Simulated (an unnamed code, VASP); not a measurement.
**AgBi2: VASP beside the unnamed code**

Contents of INCAR:

```
PREC = Accurate
ENCUT = 600
EDIFF = 1E-7
ISMEAR = 0
SIGMA = 0.1
LREAL = F
LASPH = T
NELM = 100
ALGO = Normal
ISIF = 3
LWAVE = F
LCHARG = F
GGA = PE
IBRION = 2
NSW = 90
EDIFFG = -0.04
```

File KPOINTS:

```
Automatic mesh
0
Gamma
  4 4 4
```

Contents of POSCAR:

```
AgBi2
1.0
    0.0000000000      4.3406084788      4.3406084788
    4.3406084788      0.0000000000      4.3406084788
    4.3406084788      4.3406084788      0.0000000000
Ag Bi
2 4
Direct
    0.0000000000      0.0000000000      0.0000000000
    0.2500000000      0.2500000000      0.2500000000
    0.6250000000      0.6250000000      0.6250000000
    0.1250000000      0.6250000000      0.6250000000
    0.6250000000      0.6250000000      0.1250000000
    0.6250000000      0.1250000000      0.6250000000
```

Input for the unnamed code:

```yaml
crystal:
  lattice:
    - [0.0, 4.3406084788, 4.3406084788]
    - [4.3406084788, 0.0, 4.3406084788]
    - [4.3406084788, 4.3406084788, 0.0]
  atoms:
    - { symbol: Ag, position: [0.0, 0.0, 0.0] }
    - { symbol: Ag, position: [0.25, 0.25, 0.25] }
    - { symbol: Bi, position: [0.625, 0.625, 0.625] }
    - { symbol: Bi, position: [0.125, 0.625, 0.625] }
    - { symbol: Bi, position: [0.625, 0.625, 0.125] }
    - { symbol: Bi, position: [0.625, 0.125, 0.625] }
basis:
  ecutwfc: 420
kpoints:
  mp_grid: { grid: [4, 4, 4] }
hamiltonian:
  xc: pbe
scf:
  occupations: { method: gaussian, width: 0.1 }
  lower_state_search: "off"
output:
  forces: true
  stress: true
  eigenvalues: true
relax:
  adjacent_minimum: "off"
  f_tol: 0.04
  max_steps: 70
  cell: { stress_tol: 0.4 }
```

Alike in both runs: task relaxation of cell and atoms; functional PBE; k mesh 4 × 4 × 4; occupations gaussian, width 0.1 eV; no spin polarisation.

```csv
,VASP,unnamed code
version,VASP 6.6.1,unnamed code
potentials or method,"VASP PAW PBE potentials, release 64 (Ag, Bi_d)","scalar-relativistic, plane waves, PAW"
plane-wave cutoff (eV),600,420
valence electrons in the cell,82,98
```

```csv
,VASP,unnamed code,unnamed code less VASP
"gap on the k mesh at the Fermi level, each at its own relaxed structure (eV)",none,none,-
relaxed volume (Å³/atom),32.26,32.11,-0.144
relaxed length of the cell vector where the two differ most in proportion (Å),6.493,6.483,-0.0097
```

A gap of «none» marks a metal or a gap that the smearing closes. VASP's potentials hold 82 valence electrons a cell and the unnamed code's 98, so a difference there can come from the potentials and not from the codes.

Spin-orbit coupling is off throughout. Noted on VASP's run: the volume moved by over 15 %.

Cost of the runs:

- unnamed code: 30 s of wall time on 1 thread of an Arm Neoverse V1, started by `dft run input.yaml --threads 1 --pin off --max-ram 2560MiB --backend cpu --events-out ev --progress --plain --runs-dir out`.

Each time is that of a single run on a shared host, so it is rough. The unnamed code's time covers its whole relaxation, of 4 steps. The unnamed code was a development build.
